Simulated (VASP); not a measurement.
# Ti3Zn (R-3m) in VASP: a series of runs, part 2 of 2

VASP 6.6.1. The steps go on from the part before.

## 4. Single point, LDA (14.14 Å³/atom)

This run uses another cell than the first one, of 14.14 Å³/atom.

Contents of INCAR:

```
SYSTEM = Ti3Zn
PREC = Accurate
ENCUT = 520
EDIFF = 1E-6
ISMEAR = 0
SIGMA = 0.15
LREAL = .FALSE.
LASPH = .TRUE.
NELM = 100
ALGO = Fast
ISIF = 2
LWAVE = .FALSE.
LCHARG = .FALSE.
GGA = CA
NBANDS = 32
```

Contents of KPOINTS:

```
Automatic mesh
0
G
  12 12 12
  0 0 0
```

Contents of POSCAR:

```
Ti3Zn
1.0
    3.8392407797      0.0343706601      0.0343706601
    0.0343706601      3.8392407797      0.0343706601
    0.0343706601      0.0343706601      3.8392407797
Ti Zn
3 1
Direct
    0.0000000000      0.5000000000      0.5000000000
    0.5000000000      0.0000000000      0.5000000000
    0.5000000000      0.5000000000      0.0000000000
    0.0000000000      0.0000000000      0.0000000000
```

Potentials or basis: VASP PAW LDA potentials, release 64 (Ti_sv, Zn).

The run is started by

```bash
$ cat potpaw_LDA.64/Ti_sv/POTCAR potpaw_LDA.64/Zn/POTCAR > POTCAR
$ mpirun -np 1 vasp_std > vasp.out
```

OUTCAR:

```text
SYSTEM = Ti3Zn
   PREC = Accurate
   ENCUT = 520
   EDIFF = 1E-6
   ISMEAR = 0
   LREAL = .FALSE.
   LASPH = .TRUE.
   NELM = 100
   ISIF = 2
   GGA = CA

 ion  position               nearest neighbor table
   1  0.000  0.500  0.500-   3 2.69   4 2.69   2 2.69   4 2.69   2 2.69   3 2.69   2 2.74   4 2.74
                             3 2.74   4 2.74   3 2.74   2 2.74
   2  0.500  0.000  0.500-   3 2.69   4 2.69   1 2.69   3 2.69   1 2.69   4 2.69   1 2.74   3 2.74
                             3 2.74   4 2.74   4 2.74   1 2.74
   3  0.500  0.500  0.000-   1 2.69   2 2.69   2 2.69   4 2.69   1 2.69   4 2.69   1 2.74   2 2.74
                             2 2.74   4 2.74   1 2.74   4 2.74
   4  0.000  0.000  0.000-   1 2.69   2 2.69   1 2.69   3 2.69   2 2.69   3 2.69   1 2.74   1 2.74
                             2 2.74   3 2.74   2 2.74   3 2.74

  LATTYP: Found a trigonal (rhomboedric) cell.
 ALAT       =     3.8395484694
 COS(alpha) =     0.0179821897

  Lattice vectors:

 A1 = (   3.8392407797,   0.0343706601,   0.0343706601)
 A2 = (   0.0343706601,   3.8392407797,   0.0343706601)
 A3 = (   0.0343706601,   0.0343706601,   3.8392407797)

Analysis of symmetry for initial positions (statically):
=====================================================================
 Subroutine PRICEL returns:
[... 182 lines left out ...]
 Fermi energy:         8.3402220336

 k-point     1 :       0.0000    0.0000    0.0000
  band No.  band energies     occupation
      1     -47.3562      2.00000
      2     -47.0702      2.00000
      3     -47.0702      2.00000
      4     -24.3578      2.00000
      5     -24.2874      2.00000
      6     -24.2874      2.00000
[... 829 lines left out ...]
     31      11.0994      0.00000
     32      11.5047      0.00000

 [... further k-points ...]

------------------------ aborting loop because EDIFF is reached ----------------------------------------

  FORCE on cell =-STRESS in cart. coord.  units (eV):
  Direction    XX          YY          ZZ          XY          YZ          ZX
  --------------------------------------------------------------------------------------
  -------------------------------------------------------------------------------------
  Total        2.7113483      2.7113483      2.7113483     -0.5762759     -0.5762759     -0.5762759
  in kB       76.7827477     76.7827477     76.7827477    -16.3195735    -16.3195735    -16.3195735
  external PRESSURE =      76.7827477 kB  Pullay stress =       0.0000000 kB

 VOLUME and BASIS-vectors are now :
 -----------------------------------------------------------------------------
  energy-cutoff  :      520.00
  volume of cell :       56.58
      direct lattice vectors                 reciprocal lattice vectors
     3.839240780  0.034370660  0.034370660     0.260509552 -0.002311508 -0.002311508
     0.034370660  3.839240780  0.034370660    -0.002311508  0.260509552 -0.002311508
     0.034370660  0.034370660  3.839240780    -0.002311508 -0.002311508  0.260509552

 POSITION                                       TOTAL-FORCE (eV/Angst)
 -----------------------------------------------------------------------------------
      0.03437      1.93681      1.93681         0.000000      0.000000      0.000000
      1.93681      0.03437      1.93681        -0.000000      0.000000      0.000000
      1.93681      1.93681      0.03437        -0.000000      0.000000      0.000000
      0.00000      0.00000      0.00000         0.000000     -0.000000      0.000000
 -----------------------------------------------------------------------------------
    total drift:                                0.000000      0.000000     -0.000000

  FREE ENERGIE OF THE ION-ELECTRON SYSTEM (eV)
  ---------------------------------------------------
  free  energy   TOTEN  =       -28.0601008264 eV

  energy  without entropy=      -28.0179026716  energy(sigma->0) =      -28.03900175
```

Run time: 8.9 min. Hardware: 1 thread of Intel Xeon 6975P-C (Granite Rapids), shared host; peak memory 0.36 GiB.

Results:

```
Free energy            : -28.0601 eV
Pressure               : 7.7 GPa
Band gap on the k mesh : zero (bands 24 and 25 overlap by 0.43 eV)
```

Stress tensor (GPa, compression positive):
```
 7.68 -1.63 -1.63
-1.63  7.68 -1.63
-1.63 -1.63  7.68
```

Caveat: the cell stands under pressure.

## 5. Overview

```tsv
cell	gap on the mesh (eV)	pressure (GPa)
a = 4.012 Å, angles 91.0°, 4 atoms	none	-8.4
a = 4.012 Å, angles 89.0°, 4 atoms	none	-8.4
a = 3.840 Å, angles 89.0°, 4 atoms	none	7.7
```

Alike in all rows: task single point; level LDA; potentials or basis VASP PAW LDA potentials, release 64 (Ti_sv, Zn); no spin polarisation; k mesh 12 × 12 × 12; cutoff (eV) 520; smearing gaussian 0.15 eV.

Caveats: the cell stands under tension (at least some runs); the cell stands under pressure (at least some runs).

Total energies depend on the potentials used, so only differences within one code and one set of settings carry meaning.
